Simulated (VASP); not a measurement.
A run of VASP 6.6.1:

INCAR

```
PREC = Accurate ; ENCUT = 520
EDIFF = 1E-6 ; ISMEAR = 0
SIGMA = 0.1 ; LREAL = False
LASPH = True ; NELM = 80
ALGO = Normal ; ISIF = 2
LWAVE = False ; LCHARG = False
GGA = PE ; NBANDS = 58
```

The input KPOINTS:

```
regular mesh
0
Gamma
  6 10 6
```

File POSCAR:

```
GePt
1.0
    5.8271351399      0.0000000000      0.0000000000
    0.0000000000      3.7445187607      0.0000000000
    0.0000000000      0.0000000000      6.1905450806
Ge Pt
4 4
Direct
    0.8132301620      0.7500000000      0.5874912869
    0.1867698380      0.2500000000      0.4125087131
    0.6867698380      0.2500000000      0.0874912869
    0.3132301620      0.7500000000      0.9125087131
    1.0017840212      0.7500000000      0.1930138335
   -0.0017840212      0.2500000000      0.8069861665
    0.4982159788      0.2500000000      0.6930138335
    0.5017840212      0.7500000000      0.3069861665
```

Potentials or basis: VASP PAW PBE potentials, release 64 (Ge_d, Pt).

Launch:

```bash
$ cat potpaw_PBE.64/Ge_d/POTCAR potpaw_PBE.64/Pt/POTCAR > POTCAR
$ mpirun -np 1 vasp_std > vasp.out
```

Hardware: 1 thread of AMD EPYC (Zen 4) (shared host).

**Question.** How long does it take, and how much memory?

**Answer.** It took 12 min on 1 thread of AMD EPYC (Zen 4), on a shared host, peak memory 0.61 GiB. Counts: scf iterations 13, k points 96.
